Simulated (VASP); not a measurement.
The system is ZnS.

```
Zn S
1.0
     0.00000    2.69368    2.69368
     2.69368    0.00000    2.69368
     2.69368    2.69368    0.00000
Zn S
1 1
Direct
  0.00000 0.00000 0.00000
  0.25000 0.25000 0.25000
```

| Item | Value |
| --- | --- |
| Program | VASP 6.6.1 |
| Task | relaxation of cell and atoms |
| Functional | LDA |
| Potentials or basis | VASP PAW LDA potentials, release 64 (Zn, S) |
| Cutoff | 500 eV |
| k mesh | 10 × 10 × 10 |
| Occupations | gaussian, width 0.02 eV |
| Spin | no spin polarisation |

At the start: pressure -3.7 GPa; volume 19.55 Å³/atom.

Q: How do energy, volume and symmetry change on relaxing?

A: Over 3 steps the energy falls by 11.1 meV/atom and the volume is 18.63 Å³/atom (-4.7 %); space group F-43m (No. 216, to 0.1 Å) before and after.

The path:
```tsv
step	energy change (eV)	largest force (eV/Å)	pressure (GPa)	volume (Å³)
1	0.0000	0.0000	-3.73	39.09
2	-0.0187	0.0000	1.72	36.57
3	-0.0223	0.0000	-0.01	37.26
```

Final structure:
```
Zn S
1.0
     0.00000    2.65098    2.65098
     2.65098    0.00000    2.65098
     2.65098    2.65098    0.00000
Zn S
1 1
Direct
  0.00000 0.00000 0.00000
  0.25000 0.25000 0.25000
```

Time and hardware: the LDA cell relaxation behind this (2 atoms in its input) took 45 s of wall time on one MPI rank of Intel Xeon (Emerald Rapids). Launch command: `mpirun -np 1 vasp_std > vasp.out`. The host was shared with other jobs.
